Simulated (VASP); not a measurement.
Here is a VASP 6.6.1 calculation.

Contents of INCAR:

```
ALGO     = Normal         # electronic algorithm
EDIFF    = 1E-7           # SCF threshold, eV
EDIFFG   = -0.04          # ionic threshold
ENCUT    = 620            # plane-wave cutoff, eV
GGA      = PE             # functional
GGA_COMPAT= False        
IBRION   = 2              # ionic algorithm
ISIF     = 3              # what is computed and relaxed
ISMEAR   = 0              # smearing method
KPAR     = 8            
LASPH    = True           # aspherical terms in the spheres
LCHARG   = False          # write CHGCAR
LREAL    = False          # projectors in reciprocal space
LWAVE    = False          # write WAVECAR
NELM     = 120            # most SCF steps
NELMIN   = 4            
NSW      = 90             # ionic steps
PREC     = Accurate       # precision mode
SIGMA    = 0.1            # smearing width, eV
```

KPOINTS

```
k-points
0
Gamma
  6 6 6
```

The input POSCAR:

```
Ti2Nb2Ge
1.0
   -1.9426446429      1.9426446429      5.0970379245
    1.9426446429     -1.9426446429      5.0970379245
    1.9426446429      1.9426446429     -5.0970379245
Ti Nb Ge
2 2 1
Direct
    0.2500000000      0.7500000000      0.5000000000
    0.7500000000      0.2500000000      0.5000000000
    0.6260000000      0.6260000000      0.0000000000
    0.3740000000      0.3740000000      0.0000000000
    0.0000000000      0.0000000000      0.0000000000
```

Potentials or basis: VASP PAW PBE potentials, release 64 (Ti_sv, Nb_sv, Ge_d).

Launch:

```console
$ cat potpaw_PBE.64/Ti_sv/POTCAR potpaw_PBE.64/Nb_sv/POTCAR potpaw_PBE.64/Ge_d/POTCAR > POTCAR
$ mpirun -np 8 vasp_std > vasp.out
```

(1) What does it give for the space group after relaxing (to 0.1 Å)?

(2) What does it give for the relaxed cell?

(3) Predict the relaxed volume.

(4) What does it give for the band gap on the k mesh?

Results:

(1) I4/mmm (No. 139).

(2) a = 7.413 Å, b = 7.413 Å, c = 7.413 Å, α = 151.57°, β = 151.57°, γ = 40.64°.

(3) 18.43 Å³/atom.

(4) zero (bands 32 and 33 overlap by 0.73 eV).

Caveat: the volume moved by over 15 % at a fixed basis, so the end points are rough.

Cost: the PBE cell relaxation behind this (5 atoms in its input) needed 23 min of wall time on 8 MPI ranks of Intel Xeon Platinum 8259CL (Skylake/Cascade Lake). The host was shared, so the time is rough.
